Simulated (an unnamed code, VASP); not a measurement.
Two plane-wave programs on Zr

```
Zr
1.0
     3.14397    0.00000    0.00000
    -1.57198    2.72275    0.00000
     0.00000    0.00000    5.08946
Zr
2
Cartesian
  0.0000 1.8152 1.2724
  1.5720 0.9076 3.8171
```

Alike in both runs: task single point; functional LDA; k mesh 12 × 12 × 6; no spin polarisation.

|  | VASP | unnamed code |
| --- | --- | --- |
| version | VASP 6.6.1 | unnamed code |
| potentials or method | VASP PAW LDA potentials, release 64 (Zr_sv), cutoff 520 eV | plane waves (420 eV) with PAW, scalar-relativistic |
| occupations | methfessel-paxton of order 1, width 0.3 eV | cold, width 0.3 eV |
| valence electrons in the cell | 24 | 24 |

The unnamed code gave:

| Quantity | Value |
| --- | --- |
| pressure (GPa) | -0.1 |
| traceless stress, the component that is largest in VASP (GPa) | -0.26 |

Problem. What did VASP give for the same quantities?

Solution. Pressure (GPa): 0.1; traceless stress, the component that is largest in VASP (GPa): -0.21.

LDA's correlation is that of Perdew and Zunger in VASP and of Perdew and Wang (1992) in the unnamed code.

Cost of the runs:

|  | VASP | unnamed code |
| --- | --- | --- |
| wall time | not given | 1.6 s |
| run on | 1 core | 2 threads |
| processor | AMD EPYC 9R45 (Zen 5) | Arm Neoverse V2 |
| launch command | `mpirun -np 1 vasp_std > vasp.out` | `dft run input.yaml --threads 2 --pin off --max-ram 5120MiB --backend cpu --events-out ev --progress --plain --runs-dir out` |

Each time is that of a single run on a shared host, so it is rough. A time includes anything else that the run computed. The unnamed code was a development build.
